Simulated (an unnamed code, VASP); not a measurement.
# MgS in VASP and in the unnamed code

INCAR

```
PREC = Accurate
ENCUT = 520
EDIFF = 1E-7
ISMEAR = -1
SIGMA = 0.02
LREAL = False
LASPH = True
NELM = 100
ALGO = Normal
ISIF = 2
LWAVE = False
LCHARG = False
GGA = PE
NBANDS = 11
```

Contents of KPOINTS:

```
regular mesh
0
Gamma
  8 8 8
```

The input POSCAR:

```
MgS
1.0
    0.0000000000      2.6015179362      2.6015179362
    2.6015179362      0.0000000000      2.6015179362
    2.6015179362      2.6015179362      0.0000000000
Mg S
1 1
Direct
    0.0000000000      0.0000000000      0.0000000000
    0.5000000000      0.5000000000      0.5000000000
```

Input for the unnamed code:

```yaml
crystal:
  lattice:
    - [0.0, 2.6015179362, 2.6015179362]
    - [2.6015179362, 0.0, 2.6015179362]
    - [2.6015179362, 2.6015179362, 0.0]
  atoms:
    - { symbol: Mg, position: [0.0, 0.0, 0.0] }
    - { symbol: S, position: [0.5, 0.5, 0.5] }
kpoints:
  mp_grid: { grid: [8, 8, 8] }
  band_path:
    path:
      - [[0.0, 0.0, 0.0], [0.5, 8.813742679184e-35, 0.5], [0.625, 0.25, 0.625]]
      - [[0.375, 0.375, 0.75], [0.0, 0.0, 0.0], [0.5, 0.5, 0.5], [0.5, 0.25, 0.75], [0.5, 8.813742679184e-35, 0.5]]
    npoints: 10
hamiltonian:
  xc: pbe
scf:
  occupations: { method: fermi_dirac, width: 0.02 }
  n_extra_bands: 4
output:
  forces: true
  stress: true
  eigenvalues: true
  write_density: true
  write_potential: true
  elf: true
  volumetric_format: npy
```

Alike in both runs: task single point; functional PBE; k mesh 8 × 8 × 8; occupations fermi-dirac, width 0.02 eV; no spin polarisation.

```csv
,VASP,unnamed code
version,VASP 6.6.1,unnamed code
potentials or method,"VASP PAW PBE potentials, release 64 (Mg, S)","plane waves, PAW"
plane-wave cutoff (eV),520,420
valence electrons in the cell,8,16
```

```tsv
	VASP	unnamed code	unnamed code less VASP
gap on the k mesh at the Fermi level (eV)	2.78	2.79	+0.014
pressure (GPa)	0.9	1.2	+0.30
```

VASP's potentials hold 8 valence electrons a cell and the unnamed code's 16, so a difference there can come from the potentials and not from the codes.

How long it took:

|  | VASP | unnamed code |
| --- | --- | --- |
| wall time | not given | 1.1 s |
| run on | 1 core | 2 threads |
| processor | Intel Xeon 6975P-C (Granite Rapids) | Intel Xeon Platinum 8259CL (Skylake/Cascade Lake) |
| launch command | `mpirun -np 1 vasp_std > vasp.out` | `dft run input.yaml --threads 2 --pin off --max-ram 2211MiB --backend cpu --events-out ev --progress --plain --runs-dir out` |

Each time is that of a single run on a host shared with other jobs, which can slow it. A run may also have computed things that aren't shown. The unnamed code was a development build. These times show the scale of the cost.
